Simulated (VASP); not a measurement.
Set up this calculation in VASP 6.6.1, as the native input.

| Item | Value |
| --- | --- |
| Task | single point |
| Functional | PBE |
| Potentials or basis | VASP PAW PBE potentials, release 64 (Mg, Zn, S) |
| Cutoff | 600 eV |
| k mesh | 3 × 3 × 2 |
| Occupations | gaussian, width 0.15 eV |
| Spin | no spin polarisation |
| Dipole correction | no |
| Further INCAR settings | ALGO = Normal; EDIFF = 1e-06; NBANDS = 26 |

The structure of Mg2ZnS3 lies in POSCAR:

```
Mg2ZnS3
1.0
    5.3093087207      0.0000000000      0.0000000000
   -2.6546543603      4.5979962286      0.0000000000
    0.0000000000      0.0000000000      4.8374460900
Mg Zn S
2 1 3
Direct
    0.3333333333      0.6666666667      0.0000000000
    0.6666666667      0.3333333333      0.0000000000
    0.0000000000      0.0000000000      0.0000000000
    0.3333333333      0.6666666667      0.5000000000
    0.6666666667      0.3333333333      0.5000000000
    0.0000000000      0.0000000000      0.5000000000
```

The cell was generated, and may not be a known phase.

The input as run:

INCAR

```
SYSTEM = Mg2ZnS3
PREC = Accurate ; ENCUT = 600
EDIFF = 1E-6 ; ISMEAR = 0
SIGMA = 0.15 ; LREAL = .False.
LASPH = .True. ; NELM = 120
ALGO = Normal ; ISIF = 2
LWAVE = .False. ; LCHARG = .True.
GGA = PE ; LELF = .True.
LVHAR = .True. ; NBANDS = 26
GGA_COMPAT = .False.
```

KPOINTS

```
Automatic mesh
0
Gamma
  3 3 2
  0 0 0
```

Potentials or basis: VASP PAW PBE potentials, release 64 (Mg, Zn, S).

Launch:

```bash
$ cat potpaw_PBE.64/Mg/POTCAR potpaw_PBE.64/Zn/POTCAR potpaw_PBE.64/S/POTCAR > POTCAR
$ mpirun -np 1 vasp_std > vasp.out
```

Results of the run:

```json
{"Pressure": "-0.2 GPa", "Band gap on the k mesh": "zero (bands 17 and 18 overlap by 1.72 eV)"}
```

Caveat: the k points lie up to 0.65 Å⁻¹ apart, too coarse for converged energies and pressures of a metal.

Run time: 24 s on 1 thread of Intel Xeon 8481C (shared host), peak memory 0.25 GiB.
